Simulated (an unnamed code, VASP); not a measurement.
# One calculation of Sr2Zr3O8, two programs

```
Zr O Sr
1.0
     4.12990    0.00000    0.00000
     0.00000    4.12990    0.00000
     0.00000    0.00000   22.25980
Zr O Sr
3 8 2
Direct
  0.50000 0.50000 0.31956
  0.50000 0.50000 0.50000
  0.50000 0.50000 0.68044
  0.00000 0.50000 0.32009
  0.50000 0.00000 0.32009
  0.50000 0.50000 0.40696
  0.00000 0.50000 0.50000
  0.50000 0.00000 0.50000
  0.50000 0.50000 0.59304
  0.00000 0.50000 0.67991
  0.50000 0.00000 0.67991
  0.00000 0.00000 0.40175
  0.00000 0.00000 0.59825
```

Alike in both runs: functional PBEsol; k mesh 6 × 6 × 1; occupations gaussian, width 0.03 eV; no spin polarisation.

The unnamed code relaxed the structure, and its values are those at the end. VASP's run is a single point on that final structure, the one shown.

```csv
,VASP,unnamed code
version,VASP 6.6.1,unnamed code
potentials or method,"VASP PAW PBE potentials, release 64 (Zr_sv, O, Sr_sv)","scalar-relativistic, plane waves, PAW"
plane-wave cutoff (eV),520,420
valence electrons in the cell,104,104
```

|  | VASP | unnamed code | unnamed code less VASP |
| --- | --- | --- | --- |
| gap on the k mesh at the Fermi level (eV) | 2.98 | 3.00 | +0.023 |
| least direct gap on the mesh (eV) | 3.46 | 3.47 | +0.012 |
| rms of the force components (eV/Å) | 0.024 | 0.003 | -0.0219 |

VASP's potentials were made for PBE, not for PBEsol, and the unnamed code warns of the same on its side. With one functional, cell and mesh, what is left measures potentials, basis and numerics. The unnamed code's warnings: xc potential rough in thin density.

Run times:

- unnamed code: 38 s of wall time on 4 threads of an Intel Xeon 6975P-C (Granite Rapids), started by `dft run input.yaml --threads 4 --pin off --max-ram 12288MiB --backend cpu --events-out ev --progress --plain --runs-dir out`.

Each run was timed once on a shared host, so it is rough. The unnamed code's time covers its whole relaxation, of 6 steps. The unnamed code was a development build. These times show the scale of the cost.
